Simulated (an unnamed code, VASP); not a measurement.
## One calculation of HC10, two programs

```xyz
22
Lattice="8.5437 0.0000 0.0000 -2.1359 8.6111 0.0000 0.0000 0.0000 22.7788" Properties=species:S:1:pos:R:3 pbc="T T T"
C    -1.4239    8.4345    4.0000
C     2.8479    8.4345    4.0000
C     1.4239    8.4345    4.0000
C     5.6958    8.4345    4.0000
C     0.7120    8.2579    5.2205
C     4.9838    8.2579    5.2205
C    -0.7120    8.2579    5.2205
C     3.5599    8.2579    5.2205
C    -1.4327    8.0805    6.4391
C     2.8391    8.0805    6.4391
C     1.4327    8.0805    6.4391
C     5.7046    8.0805    6.4391
C     0.6980    7.9021    7.6634
C     4.9698    7.9021    7.6634
C    -0.6980    7.9021    7.6634
C     3.5739    7.9021    7.6634
C    -1.5150    7.7396    8.7788
C     2.7568    7.7396    8.7788
C     1.5150    7.7396    8.7788
C     5.7869    7.7396    8.7788
H     1.0044    1.9989    9.5488
H     2.8534    1.9989    9.5488
```

Alike in both runs: task single point; functional PBE; k mesh 4 × 3 × 1; occupations gaussian, width 0.1 eV; no spin polarisation.

|  | VASP | unnamed code |
| --- | --- | --- |
| version | VASP 6.6.1 | unnamed code |
| potentials or method | VASP PAW PBE potentials, release 64 (C, H) | scalar-relativistic, plane waves, PAW |
| plane-wave cutoff (eV) | 520 | 420 |
| valence electrons in the cell | 82 | 82 |

The unnamed code gave:

| Item | Value |
| --- | --- |
| gap on the k mesh at the Fermi level (eV) | 0.26 |
| least direct gap on the mesh (eV) | 0.37 |
| rms of the force components (eV/Å) | 1.810 |

Estimate VASP's values.

gap on the k mesh at the Fermi level (eV): 0.26; least direct gap on the mesh (eV): 0.37; rms of the force components (eV/Å): 1.803.

Atom by atom the forces differ by 0.024 eV/Å (rms over components).

Cost of the runs:

|  | VASP | unnamed code |
| --- | --- | --- |
| wall time | not given | 87 s |
| run on | 1 core | 2 threads |
| processor | Intel Xeon 6975P-C (Granite Rapids) | Arm Neoverse N1 |
| launch command | `mpirun -np 1 vasp_std > vasp.out` | `dft run input.yaml --threads 2 --pin off --max-ram 6144MiB --backend cpu --events-out ev --progress --plain --runs-dir out` |

Each time is that of a single run on a shared host, so it is rough. A run may also have computed things that aren't shown. The unnamed code was a development build.
